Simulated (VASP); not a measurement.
The system is SnS.

```
Sn S
1.0
    11.20000    0.00000    0.00000
     0.00000    3.98700    0.00000
     0.00000    0.00000    4.33400
Sn S
4 4
Direct
  0.88060 0.75000 0.88020
  0.61940 0.25000 0.38020
  0.38060 0.75000 0.61980
  0.11940 0.25000 0.11980
  0.14920 0.75000 0.52070
  0.35080 0.25000 0.02070
  0.64920 0.75000 0.97930
  0.85080 0.25000 0.47930
```

Base run:

```yaml
Program: VASP 6.6.1
Functional: PBE
Potentials_or_basis: VASP PAW PBE potentials, release 64 (Sn_d, S)
Cutoff: 500 eV
k_mesh: 3 × 7 × 6
Occupations: fermi-dirac, width 0.05 eV
Spin: no spin polarisation
```

Its results: band gap on the k mesh 0.95 eV (least direct gap 1.01 eV); pressure 2.3 GPa; largest force 0.135 eV/Å.

Q: The run is repeated on the same cell with these changes: functional from PBE to PBEsol; dispersion from none to D4. What comes out?

A: Band gap on the k mesh 0.89 eV (least direct gap 0.94 eV); pressure -2.0 GPa; largest force 0.067 eV/Å.

Several settings changed at once.

Caveats: spin-orbit coupling is left out, which moves the levels of the heavy elements; the PAW data sets were made with another functional, which shifts forces and pressure a little (at least some runs).

A k mesh can miss the band edges.

Wall times with 8 atoms in the input: PBE single point, 7.6 min; PBEsol+D4 single point, 9.2 min. They ran on one MPI rank of virtual AMD Turin. Launch command: `mpirun -np 1 vasp_std > vasp.out`. The times give a sense of scale, and aren't a controlled comparison. The hosts were shared with other jobs, which can slow a run.
